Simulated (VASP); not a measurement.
SiRu:

```
Ru Si
1.0
     2.85659    0.00000    0.00000
     0.00000    2.85659    0.00000
     0.00000    0.00000    2.85659
Ru Si
1 1
Direct
  0.00000 0.00000 0.00000
  0.50000 0.50000 0.50000
```

Base run:

```yaml
Program: VASP 6.6.1
Functional: PBE
Potentials_or_basis: VASP PAW PBE potentials, release 64 (Ru_pv, Si)
Cutoff: 500 eV
k_mesh: 9 × 9 × 9
Occupations: fermi-dirac, width 0.05 eV
Spin: no spin polarisation
```

Its results: band gap on the k mesh zero (band 9 reaches 14.80 eV, above the bottom of band 10 at 14.55 eV); pressure 25.9 GPa.

Problem. The run is repeated on the same cell with these changes: functional from PBE to LDA; potentials or basis from VASP PAW PBE potentials, release 64 (Ru_pv, Si) to VASP PAW LDA potentials, release 64 (Ru_pv, Si). What comes out?

Solution. Band gap on the k mesh zero (band 9 reaches 14.70 eV, above the bottom of band 10 at 14.44 eV); pressure 13.4 GPa.

Wall time of the runs with 2 atoms in the input: PBE single point, 4.7 s on one MPI rank of Intel Xeon 6975P-C (Granite Rapids); LDA single point, 16 s on one MPI rank of AMD EPYC 7R43 (Zen 3). This isn't a like-for-like benchmark. The hosts were shared with other jobs.
